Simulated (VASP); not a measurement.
A run of VASP 6.6.1:

The input POSCAR:

```
SiRu
1.0
    2.9161240700      0.0000000000      0.0000000000
    0.0000000000      2.9161240700      0.0000000000
    0.0000000000      0.0000000000      2.9161240700
Ru Si
1 1
Direct
    0.0000000000      0.0000000000      0.0000000000
    0.5000000000      0.5000000000      0.5000000000
```

INCAR.step1

```
ALGO     = Normal         # electronic algorithm
EDIFF    = 1E-6           # SCF threshold, eV
ENCUT    = 400            # plane-wave cutoff, eV
GGA      = PS             # functional
GGA_COMPAT= False        
ISIF     = 2              # what is computed and relaxed
ISMEAR   = -1             # smearing method
LASPH    = True           # aspherical terms in the spheres
LCHARG   = True           # write CHGCAR
LDAU     = True           # DFT+U
LDAUJ    = 0 0          
LDAUL    = 2 -1           # shell
LDAUPRINT= 1            
LDAUTYPE = 2            
LDAUU    = 4 0            # U, eV
LMAXMIX  = 4              # l up to which the mixer works
LORBIT   = 11             # projections on sites
LREAL    = False          # projectors in reciprocal space
LWAVE    = False          # write WAVECAR
NBANDS   = 16             # bands
NEDOS    = 2001           # points of the DOS
NELM     = 200            # most SCF steps
PREC     = Accurate       # precision mode
SIGMA    = 0.05           # smearing width, eV
```

KPOINTS.step1

```
k-points
0
Gamma
  9 9 9
```

The input INCAR.step2:

```
ALGO     = Normal         # electronic algorithm
EDIFF    = 1E-6           # SCF threshold, eV
ENCUT    = 400            # plane-wave cutoff, eV
GGA      = PS             # functional
GGA_COMPAT= False        
ICHARG   = 11             # starting density
ISIF     = 2              # what is computed and relaxed
ISMEAR   = -5             # smearing method
LASPH    = True           # aspherical terms in the spheres
LCHARG   = False          # write CHGCAR
LDAU     = True           # DFT+U
LDAUJ    = 0 0          
LDAUL    = 2 -1           # shell
LDAUPRINT= 1            
LDAUTYPE = 2            
LDAUU    = 4 0            # U, eV
LMAXMIX  = 4              # l up to which the mixer works
LORBIT   = 11             # projections on sites
LREAL    = False          # projectors in reciprocal space
LWAVE    = False          # write WAVECAR
NBANDS   = 16             # bands
NEDOS    = 1001           # points of the DOS
NELM     = 200            # most SCF steps
PREC     = Accurate       # precision mode
SIGMA    = 0.05           # smearing width, eV
```

File KPOINTS.step2:

```
k-points
0
Gamma
  14 14 14
```

Potentials or basis: VASP PAW PBE potentials, release 64 (Ru_pv, Si).

Launch:

```sh
$ cat potpaw_PBE.64/Ru_pv/POTCAR potpaw_PBE.64/Si/POTCAR > POTCAR
$ cp INCAR.step1 INCAR
$ cp KPOINTS.step1 KPOINTS
$ mpirun -np 1 vasp_std > vasp.out
$ cp INCAR.step2 INCAR
$ cp KPOINTS.step2 KPOINTS
$ mpirun -np 1 vasp_std > vasp.out
```

Hardware: 1 thread of Intel(R) Xeon(R) Platinum 8375C CPU @ 2.90GHz (Ice Lake), on a shared host.

Task: Estimate the wall time of this run.

Result: Run time: 19 s on 1 thread of Intel(R) Xeon(R) Platinum 8375C CPU @ 2.90GHz (Ice Lake) (shared host), peak memory 0.14 GiB. Counts: k points 120.
